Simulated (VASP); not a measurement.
# Na2C3 (R-3m) in VASP: single point with PBE

Aim: the single point of Na2C3 with PBE.

Everything below comes from runs of VASP 6.6.1. Logs are shortened: lines on timing, memory, paths and dates and some standing lists are left out, and cuts for length are marked.

## (1) The cell of the first run

It takes space group R-3m (No. 166, trigonal). Conventional cell: a = 6.745 Å, b = 6.745 Å, c = 8.060 Å, α = 90.00°, β = 90.00°, γ = 120.00°. Within 2.6 Å of Na (site symmetry 3m) lie 3 C at 1.95 Å. Within 2.6 Å of C (site symmetry 2/m) lie 2 Na at 1.95 Å.

The cell was generated, and may not be a known phase.

## (2) Single point, PBE

The input, INCAR:

```
PREC = Accurate ; ENCUT = 600
EDIFF = 1E-6 ; ISMEAR = 0
SIGMA = 0.1 ; LREAL = F
LASPH = T ; NELM = 120
ALGO = Normal ; ISIF = 2
LWAVE = F ; LCHARG = T
GGA = PE ; LELF = T
LVHAR = T ; NBANDS = 21
GGA_COMPAT = F
```

The input, KPOINTS:

```
Automatic mesh
0
Gamma
  6 6 6
```

The input, POSCAR:

```
Na2C3
1.0
    3.3724506600      1.9470853000      2.6867492300
   -3.3724506600      1.9470853000      2.6867492300
    0.0000000000     -3.8941705900      2.6867492300
Na C
2 3
Direct
    0.8187567600      0.8187567600      0.8187567600
    0.1812432400      0.1812432400      0.1812432400
    0.0000000000      0.5000000000      0.0000000000
    0.0000000000      0.0000000000      0.5000000000
    0.5000000000      0.0000000000      0.0000000000
```

Potentials or basis: VASP PAW PBE potentials, release 64 (Na_pv, C).

Started as:

```console
> cat potpaw_PBE.64/Na_pv/POTCAR potpaw_PBE.64/C/POTCAR > POTCAR
> mpirun -np 1 vasp_std > vasp.out
```

OUTCAR:

```text
PREC = Accurate
   ENCUT = 600
   EDIFF = 1E-6
   ISMEAR = 0
   LREAL = F
   LASPH = T
   NELM = 120
   ISIF = 2
   GGA = PE

 ion  position               nearest neighbor table
   1  0.819  0.819  0.819-   3 1.95   5 1.95   4 1.95
   2  0.181  0.181  0.181-   3 1.95   5 1.95   4 1.95
   3  0.000  0.500  0.000-   1 1.95   2 1.95
   4  0.000  0.000  0.500-   1 1.95   2 1.95
   5  0.500  0.000  0.000-   1 1.95   2 1.95

  LATTYP: Found a trigonal (rhomboedric) cell.
 ALAT       =     4.7310871948
 COS(alpha) =    -0.0162470554

  Lattice vectors:

 A1 = (   3.3724506600,   1.9470853000,   2.6867492300)
 A2 = (  -3.3724506600,   1.9470853000,   2.6867492300)
 A3 = (   0.0000000000,  -3.8941705900,   2.6867492300)

Analysis of symmetry for initial positions (statically):
=====================================================================
 Subroutine PRICEL returns:
 Original cell was already a primitive cell.

 Routine SETGRP: Setting up the symmetry group for a
 trigonal (rhombohedral) supercell.

 Subroutine GETGRP returns: Found 12 space group operations
 (whereof 12 operations were pure point group operations)
 out of a pool of 12 trial point group operations.

The static configuration has the point symmetry D_3d.

Analysis of symmetry for dynamics (positions and initial velocities):
=====================================================================
 Subroutine PRICEL returns:
 Original cell was already a primitive cell.

 Routine SETGRP: Setting up the symmetry group for a
 trigonal (rhombohedral) supercell.

 Subroutine GETGRP returns: Found 12 space group operations
 (whereof 12 operations were pure point group operations)
 out of a pool of 12 trial point group operations.

The dynamic configuration has the point symmetry D_3d.

 Subroutine INISYM returns: Found 12 space group operations
 (whereof 12 operations are pure point group operations),
 and found     1 'primitive' translations

----------------------------------------------------------------------------------------

                                     Primitive cell

  volume of cell :     105.8544

  direct lattice vectors                    reciprocal lattice vectors
     3.372450660  1.947085300  2.686749230     0.148260138  0.085598031  0.124065666
    -3.372450660  1.947085300  2.686749230    -0.148260138  0.085598031  0.124065666
     0.000000000 -3.894170590  2.686749230     0.000000000 -0.171196061  0.124065666

  length of vectors
     4.731087195  4.731087195  4.731087191     0.211424646  0.211424646  0.211424646

  position of ions in fractional coordinates (direct lattice)
     0.818756760  0.818756760  0.818756760
     0.181243240  0.181243240  0.181243240
     0.000000000  0.500000000  0.000000000
     0.000000000  0.000000000  0.500000000
     0.500000000  0.000000000  0.000000000

  ion indices of the primitive-cell ions
   primitive index   ion index
                 1           1
                 2           2
                 3           3
                 4           4
                 5           5

----------------------------------------------------------------------------------------

 KPOINTS: Automatic mesh

Automatic generation of k-mesh.
 Grid dimensions read from file:
 generate k-points for:    6    6    6

 Generating k-lattice:

  Cartesian coordinates                     Fractional coordinates (reciprocal lattice)
     0.024710023  0.014266338  0.020677611     0.166666667  0.000000000  0.000000000
    -0.024710023  0.014266338  0.020677611     0.000000000  0.166666667  0.000000000
     0.000000000 -0.028532677  0.020677611     0.000000000  0.000000000  0.166666667

  Length of vectors
     0.035237441  0.035237441  0.035237441

  Shift w.r.t. Gamma in fractional coordinates (k-lattice)
     0.000000000  0.000000000  0.000000000

 Subroutine IBZKPT returns following result:
 ===========================================

 Found     32 irreducible k-points:

 Following reciprocal coordinates:
            Coordinates               Weight
  0.000000  0.000000  0.000000      1.000000
  0.166667 -0.000000  0.000000      6.000000
  0.333333 -0.000000  0.000000      6.000000
  0.500000  0.000000  0.000000      3.000000
  0.166667  0.166667  0.000000      6.000000
  0.333333  0.166667  0.000000     12.000000
[... 16 lines left out ...]
  0.500000  0.500000  0.166667      6.000000
 -0.333333  0.500000  0.166667     12.000000
 [... further k-points ...]
   k-points           NKPTS =     32   k-points in BZ     NKDIM =     32   number of bands    NBANDS=     21
   number of dos      NEDOS =    301   number of ions     NIONS =      5
   total plane-waves  NPLWV =  64000
   dimension x,y,z NGX =    40 NGY =   40 NGZ =   40
   dimension x,y,z NGXF=    80 NGYF=   80 NGZF=   80
   ions per type =               2   3
   NGX,Y,Z   is equivalent  to a cutoff of  14.06, 14.06, 14.06 a.u.
   NGXF,Y,Z  is equivalent  to a cutoff of  28.11, 28.11, 28.11 a.u.
 SYSTEM =  unknown system
   PREC   = accura    normal or accurate (medium, high low for compatibility)
   ISTART =      0    job   : 0-new  1-cont  2-samecut
   ICHARG =      2    charge: 1-file 2-atom 10-const
   ISPIN  =      1    spin polarized calculation?
   LNONCOLLINEAR =      F non collinear calculations
   LSORBIT =      F    spin-orbit coupling
   LASPH  =      T    aspherical Exc in radial PAW
   ENCUT  =  600.0 eV  44.10 Ry    6.64 a.u.   9.45  9.45  9.45*2*pi/ulx,y,z
   NELM   =    120;   NELMIN=  2; NELMDL= -5     # of ELM steps
   EDIFF  = 0.1E-05   stopping-criterion for ELM
   LREAL  =      F    real-space projection
   EDIFFG = 0.1E-04   stopping-criterion for IOM
   NSW    =      0    number of steps for IOM
   IBRION =     -1    ionic relax: 0-MD 1-quasi-New 2-CG
   NFREE  =      0    steps in history (QN), initial steepest desc. (CG)
   ISIF   =      2    stress and relaxation
   ISYM   =      2    0-nonsym 1-usesym 2-fastsym
   POTIM  = 0.5000    time-step for ionic-motion
   TEBEG  =    0.0;   TEEND  =   0.0 temperature during run
   PSTRESS=    0.0 pullay stress
   NELECT =      26.0000    total number of electrons
   NUPDOWN=      -1.0000    fix difference up-down
   EMIN   =  10.00;   EMAX   =-10.00  energy-range for DOS
   EFERMI =   0.00;   METHOD = LEGACY
   ISMEAR =     0;   SIGMA  =   0.10  broadening in eV -4-tet -1-fermi 0-gaus
   EFERMI_NEDOS =   21; number of points for ismear=-14 and -15
   IALGO  =     38    algorithm
   IMIX   =      4    mixing-type and parameters
     AMIX     =   0.40;   BMIX     =  1.00
     AMIX_MAG =   1.60;   BMIX_MAG =  1.00
  volume/ion in A,a.u.               =      21.17       142.87
  Fermi-wavevector in a.u.,A,eV,Ry     =   1.025250  1.937441 14.301585  1.051137
  Thomas-Fermi vector in A             =   2.159080
   LORBIT       =      0    0 simple, 1 ext, 2 COOP (PROOUT), +10 PAW based schemes
   GGA     = PE    functional components
   LHFCALC =     F    Hartree Fock is set to
   AEXX    =    0.0000 exact exchange contribution
   IVDW    =     0    specifies the selected vdW correction
   LEPSILON=     F    determine dielectric tensor
   LRPA    =     F    only Hartree local field effects (RPA)
 non-spin polarized calculation
 Gauss-broadening in eV      SIGMA  =   0.10
  energy-cutoff  :      600.00
  volume of cell :      105.85
 maximum number of plane-waves:      3575
 NGX is ok and might be reduce to    40

 number of electron      26.0000023 magnetization

 Free energy of the ion-electron system (eV)
  ---------------------------------------------------
  ext. energy  EPLUGINS =         0.00000000
  ---------------------------------------------------
  free energy    TOTEN  =        -7.72002339 eV

  energy without entropy =       -7.69355890  energy(sigma->0) =       -7.70679114

 E-fermi :  -0.9311     XC(G=0):  -7.4093

 val. band max:       -0.9347106312   @ k =   0.5000   0.3333   0.0000
 cond. band min:      -0.9289118984   @ k =   0.5000   0.5000   0.0000
 fundamental gap:      0.0057987328
 Fermi energy:        -0.9311303935

 k-point     1 :       0.0000    0.0000    0.0000
  band No.  band energies     occupation
      1     -23.6602      2.00000
      2     -23.6602      2.00000
      3     -23.6441      2.00000
      4     -23.6441      2.00000
      5     -23.4942      2.00000
      6     -23.4019      2.00000
[... 13 lines left out ...]
     20       6.2713      0.00000
     21       7.8368      0.00000

 k-point     2 :       0.1667   -0.0000    0.0000
  band No.  band energies     occupation
      1     -23.6628      2.00000
      2     -23.6604      2.00000
      3     -23.6438      2.00000
      4     -23.6427      2.00000
      5     -23.4947      2.00000
      6     -23.4017      2.00000
[... 13 lines left out ...]
     20       6.5536      0.00000
     21       7.6766      0.00000

 k-point     3 :       0.3333   -0.0000    0.0000
  band No.  band energies     occupation
      1     -23.6671      2.00000
      2     -23.6606      2.00000
      3     -23.6433      2.00000
      4     -23.6409      2.00000
      5     -23.4956      2.00000
      6     -23.4013      2.00000
[... 13 lines left out ...]
     20       7.0640      0.00000
     21       7.1971      0.00000

 k-point     4 :       0.5000    0.0000    0.0000
  band No.  band energies     occupation
      1     -23.6690      2.00000
      2     -23.6607      2.00000
      3     -23.6430      2.00000
      4     -23.6402      2.00000
      5     -23.4961      2.00000
      6     -23.4012      2.00000
[... 13 lines left out ...]
     20       6.4771      0.00000
     21       7.5469      0.00000

 k-point     5 :       0.1667    0.1667    0.0000
  band No.  band energies     occupation
      1     -23.6676      2.00000
      2     -23.6590      2.00000
      3     -23.6457      2.00000
      4     -23.6384      2.00000
      5     -23.4951      2.00000
      6     -23.4016      2.00000
[... 13 lines left out ...]
     20       6.8688      0.00000
     21       7.8301      0.00000

 k-point     6 :       0.3333    0.1667    0.0000
  band No.  band energies     occupation
      1     -23.6720      2.00000
      2     -23.6583      2.00000
      3     -23.6468      2.00000
      4     -23.6357      2.00000
      5     -23.4961      2.00000
      6     -23.4011      2.00000
[... 13 lines left out ...]
     20       7.2820      0.00000
     21       7.4941      0.00000

 k-point     7 :       0.5000    0.1667    0.0000
  band No.  band energies     occupation
      1     -23.6730      2.00000
      2     -23.6581      2.00000
      3     -23.6473      2.00000
      4     -23.6354      2.00000
      5     -23.4967      2.00000
      6     -23.4008      2.00000
[... 13 lines left out ...]
     20       6.7828      0.00000
     21       7.7636      0.00000
[... 291 lines left out ...]
      1     -23.6777      2.00000
      2     -23.6664      2.00000
      3     -23.6405      2.00000
      4     -23.6322      2.00000
      5     -23.4987      2.00000
      6     -23.3996      2.00000
[... 13 lines left out ...]
     20       7.6779      0.00000
     21       8.0497      0.00000

 k-point    21 :      -0.3333    0.3333    0.1667
  band No.  band energies     occupation
      1     -23.6751      2.00000
      2     -23.6645      2.00000
      3     -23.6428      2.00000
      4     -23.6335      2.00000
      5     -23.4982      2.00000
      6     -23.3999      2.00000
[... 13 lines left out ...]
     20       7.6766      0.00000
     21       7.9639      0.00000

 k-point    22 :      -0.1667    0.3333    0.1667
  band No.  band energies     occupation
      1     -23.6730      2.00000
      2     -23.6577      2.00000
      3     -23.6486      2.00000
      4     -23.6346      2.00000
      5     -23.4969      2.00000
      6     -23.4006      2.00000
[... 13 lines left out ...]
     20       7.3747      0.00000
     21       7.6517      0.00000

 k-point    23 :       0.5000    0.5000    0.1667
  band No.  band energies     occupation
      1     -23.6805      2.00000
      2     -23.6649      2.00000
      3     -23.6422      2.00000
      4     -23.6302      2.00000
      5     -23.4994      2.00000
      6     -23.3993      2.00000
[... 13 lines left out ...]
     20       8.0168      0.00000
     21       8.0665      0.00000

 k-point    24 :      -0.3333    0.5000    0.1667
  band No.  band energies     occupation
      1     -23.6786      2.00000
      2     -23.6627      2.00000
      3     -23.6443      2.00000
      4     -23.6312      2.00000
      5     -23.4987      2.00000
      6     -23.3996      2.00000
[... 13 lines left out ...]
     20       7.6359      0.00000
     21       8.1592      0.00000

 [... further k-points ...]

------------------------ aborting loop because EDIFF is reached ----------------------------------------

  FORCE on cell =-STRESS in cart. coord.  units (eV):
  Direction    XX          YY          ZZ          XY          YZ          ZX
  --------------------------------------------------------------------------------------
  -------------------------------------------------------------------------------------
  Total       16.6682960     16.6682960     -5.9600631      0.0000000     -0.0000000      0.0000000
  in kB      252.2858085    252.2858086    -90.2095417      0.0000000     -0.0000001      0.0000000
  external PRESSURE =     138.1206918 kB  Pullay stress =       0.0000000 kB

 VOLUME and BASIS-vectors are now :
 -----------------------------------------------------------------------------
  energy-cutoff  :      600.00
  volume of cell :      105.85
      direct lattice vectors                 reciprocal lattice vectors
     3.372450660  1.947085300  2.686749230     0.148260138  0.085598031  0.124065666
    -3.372450660  1.947085300  2.686749230    -0.148260138  0.085598031  0.124065666
     0.000000000 -3.894170590  2.686749230     0.000000000 -0.171196061  0.124065666

 POSITION                                       TOTAL-FORCE (eV/Angst)
 -----------------------------------------------------------------------------------
      0.00000      0.00000      6.59938         0.000000     -0.000000     -1.124645
      0.00000      0.00000      1.46087         0.000000      0.000000      1.124645
     -1.68623      0.97354      1.34337         0.000000      0.000000      0.000000
      0.00000     -1.94709      1.34337        -0.000000     -0.000000      0.000000
      1.68623      0.97354      1.34337         0.000000      0.000000      0.000000
 -----------------------------------------------------------------------------------
    total drift:                               -0.000000      0.000000     -0.000000

  FREE ENERGIE OF THE ION-ELECTRON SYSTEM (eV)
  ---------------------------------------------------
  free  energy   TOTEN  =        -7.7200233908 eV

  energy  without entropy=       -7.6935588973  energy(sigma->0) =       -7.70679114
```

Run time: 70 s. Hardware: 1 thread of Intel Xeon 8481C, shared host; peak memory 0.26 GiB.

Results:

* Free energy: -7.7200 eV
* Pressure: 13.8 GPa
* Largest force: 1.125 eV/Å
* Band gap on the k mesh: zero (bands 13 and 14 overlap by 0.78 eV)

Forces in eV/Å, atoms in the order of the input:
```
Na   0.000  0.000 -1.125
Na   0.000  0.000  1.125
C    0.000  0.000  0.000
C    0.000  0.000  0.000
C    0.000  0.000  0.000
```

Stress tensor (GPa, compression positive):
```
25.23  0.00  0.00
 0.00 25.23  0.00
 0.00  0.00 -9.02
```

Caveat: the stress differs along the axes, from -9 to 25 GPa; forces of over 1 eV/Å act on the atoms, so gaps and moduli don't describe the material at rest.
